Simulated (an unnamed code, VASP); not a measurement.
## One calculation of Mo, two programs

```
Mo
1.0
    -1.55656    1.55656    1.55656
     1.55656   -1.55656    1.55656
     1.55656    1.55656   -1.55656
Mo
1
Direct
  0.00000 0.00000 0.00000
```

Alike in both runs: task single point; functional LDA; k mesh 14 × 14 × 14; occupations fermi-dirac, width 0.01 eV; no spin polarisation.

```csv
,VASP,unnamed code
version,VASP 6.6.1,unnamed code
potentials or method,"VASP PAW LDA potentials, release 64 (Mo_sv), cutoff 520 eV","plane waves (420 eV) with PAW, scalar-relativistic"
valence electrons in the cell,14,14
```

```tsv
	VASP	unnamed code	unnamed code less VASP
pressure (GPa)	1.4	0.1	-1.25
```

LDA's correlation is that of Perdew and Zunger in VASP and of Perdew and Wang (1992) in the unnamed code.

How long it took:

|  | VASP | unnamed code |
| --- | --- | --- |
| wall time | not given | 0.96 s |
| run on | 1 core | 2 threads |
| processor | Intel Xeon 8259CL | Arm Neoverse V1 |
| launch command | `mpirun -np 1 vasp_std > vasp.out` | `dft run input.yaml --threads 2 --pin off --max-ram 5120MiB --backend cpu --events-out ev --progress --plain --runs-dir out` |

Each run was timed once on a shared host, so it is rough. A run may also have computed things that aren't shown. The unnamed code was a development build. These times show the scale of the cost.
